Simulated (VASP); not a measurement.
Fe: single point with PBE

The system is Fe.

```xyz
2
Lattice="2.8660 0.0000 0.0000 0.0000 2.8660 0.0000 0.0000 0.0000 2.8660" Properties=species:S:1:pos:R:3 pbc="T T T"
Fe    0.0200    0.0000    0.0000
Fe    1.4903    1.4330    1.4330
```

```
Program                : VASP 6.6.1
Task                   : single point
Functional             : PBE
Potentials or basis    : VASP PAW PBE potentials, release 64 (Fe)
Cutoff                 : 600 eV
k mesh                 : 2 × 2 × 2
Occupations            : fermi-dirac, width 0.272114 eV
Spin                   : non-collinear spin, typed start
Starting moments       : [[-0.743, 0.0, 1.857], [1.487, 0.0, 1.338]] μB
Dipole correction      : no
Further INCAR settings : ALGO = Normal; EDIFF = 1e-06; NBANDS = 28
```

* Pressure: 9.0 GPa
* Largest force: 0.134 eV/Å
* Band gap on the k mesh: zero (bands 16 and 17 overlap by 0.61 eV)
* Net moment: 4.13 μB per cell
* Valence electrons inside the program's atomic spheres: Fe 7.21

Forces on the atoms (eV/Å):
```
Fe   0.134  0.000  0.000
Fe  -0.134  0.000  0.000
```

Stress tensor (GPa, compression positive):
```
8.76 0.00 0.00
0.00 9.04 0.00
0.00 0.00 9.04
```

Levels at points of the mesh, in eV from the Fermi level:
```csv
k point,band 12,band 13,band 14,band 15,band 16,band 17,band 18,band 19
"(0.00, 0.00, 0.00)",-1.00,-1.00,-1.00,0.20,0.20,0.21,1.22,1.23
"(0.50, 0.00, 0.00)",-1.26,-1.06,-0.82,-0.29,-0.29,-0.28,-0.28,-0.27
"(0.00, 0.50, 0.00)",-1.34,-0.96,-0.96,-0.30,-0.30,-0.26,-0.26,-0.18
"(0.00, 0.00, 0.50)",-1.34,-0.96,-0.96,-0.30,-0.30,-0.26,-0.26,-0.18
"(0.50, 0.50, 0.00)",-1.15,-0.09,-0.09,0.33,0.33,0.40,0.40,1.10
"(0.00, 0.50, 0.50)",-1.15,-0.10,-0.10,0.32,0.32,0.41,0.41,1.08
"(0.50, 0.00, 0.50)",-1.15,-0.09,-0.09,0.33,0.33,0.40,0.40,1.10
"(0.50, 0.50, 0.50)",-2.02,-1.14,-1.14,-1.14,-1.14,1.63,1.63,1.63
```

Moments on the atoms (μB; x, y, z):
```
Fe  -0.60  0.00  2.19
Fe   1.51  0.00  1.70
```

It took 39 s on 1 thread of Intel(R) Xeon(R) Processor (Emerald Rapids), on a shared host, peak memory 0.2 GiB.

Caveat: the k points lie up to 1.10 Å⁻¹ apart, too coarse for converged energies and pressures of a metal; so wide a smearing shifts energies and pressures.
